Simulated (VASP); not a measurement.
Wanted: the native input for a VASP 6.6.1 run.

```
Task                   : electric field gradients
Functional             : PBE
Potentials or basis    : VASP PAW PBE potentials, release 64 (Ga_d)
Cutoff                 : 400 eV
k mesh                 : 16 × 16 × 16
Occupations            : fermi-dirac, width 0.08 eV
Spin                   : no spin polarisation
Dipole correction      : no
Further INCAR settings : ALGO = Normal; EDIFF = 1e-08; NBANDS = 12
```

The structure of Ga lies in POSCAR:

```
Ga
1.0
    2.6993107053      0.0000000000      0.0000000000
    0.0000000000      2.6993107053      0.0000000000
    0.0000000000      0.0000000000      2.6993107053
Ga
1
Direct
    0.0000000000      0.0000000000      0.0000000000
```

This isn't the form of Ga at room conditions, which is orthorhombic.

One way to write it, as run:

INCAR

```
ALGO = Normal ; EDIFF = 1E-8
ENCUT = 400 ; GGA = PE
GGA_COMPAT = F ; ISIF = 2
ISMEAR = -1 ; LASPH = T
LCHARG = F ; LEFG = T
LREAL = F ; LWAVE = F
NBANDS = 12 ; NELM = 120
PREC = Accurate ; SIGMA = 0.08
```

KPOINTS

```
k-points
0
Gamma
  16 16 16
```

Potentials or basis: VASP PAW PBE potentials, release 64 (Ga_d).

Run with:

```sh
$ cat potpaw_PBE.64/Ga_d/POTCAR > POTCAR
$ mpirun -np 1 vasp_std > vasp.out
```

It gave:

```
Pressure                                : 0.7 GPa
Band gap on the k mesh                  : zero (an odd number of electrons rules out a gap without spin polarisation)
Largest electric field gradient by atom : under 0.05 V/Å² on every atom
```

It took 17 s on 1 thread of Intel Xeon 8481C (shared host), peak memory 0.13 GiB.
